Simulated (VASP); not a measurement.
Crystal: Nb.

```
Nb
1.0
    -1.68684    1.68684    1.68684
     1.68684   -1.68684    1.68684
     1.68684    1.68684   -1.68684
Nb
1
Direct
  0.00000 0.00000 0.00000
```

- Program: VASP 6.6.1
- Task: relaxation of cell and atoms
- Functional: PBE
- Potentials or basis: VASP PAW PBE potentials, release 64 (Nb_sv)
- Cutoff: 500 eV
- k mesh: 14 × 14 × 14
- Occupations: fermi-dirac, width 0.1 eV
- Spin: no spin polarisation

At the start: pressure -8.6 GPa; volume 19.20 Å³/atom.

Q: Where does the relaxation end?

A: Over 4 steps the energy falls by 29.5 meV/atom and the volume is 18.15 Å³/atom (-5.5 %); space group Im-3m (No. 229, to 0.1 Å) before and after.

Step by step:
```csv
step,energy change (eV),largest force (eV/Å),pressure (GPa),volume (Å³)
1,0.0000,0.0000,-8.61,19.20
2,0.0644,0.0000,19.32,16.47
3,-0.0294,0.0000,-0.28,18.18
4,-0.0295,0.0000,-0.02,18.15
```

Final structure:
```yaml
crystal:
  lattice:
    - [-1.65555, 1.65555, 1.65555]
    - [1.65555, -1.65555, 1.65555]
    - [1.65555, 1.65555, -1.65555]
  atoms:
    - { symbol: Nb, position: [0.00000, 0.00000, 0.00000] }
```

Cost: the PBE cell relaxation behind this took 38 s (wall time) on one MPI rank of Intel Xeon (Emerald Rapids). Launch command: `mpirun -np 1 vasp_std > vasp.out`. The host was shared with other jobs.
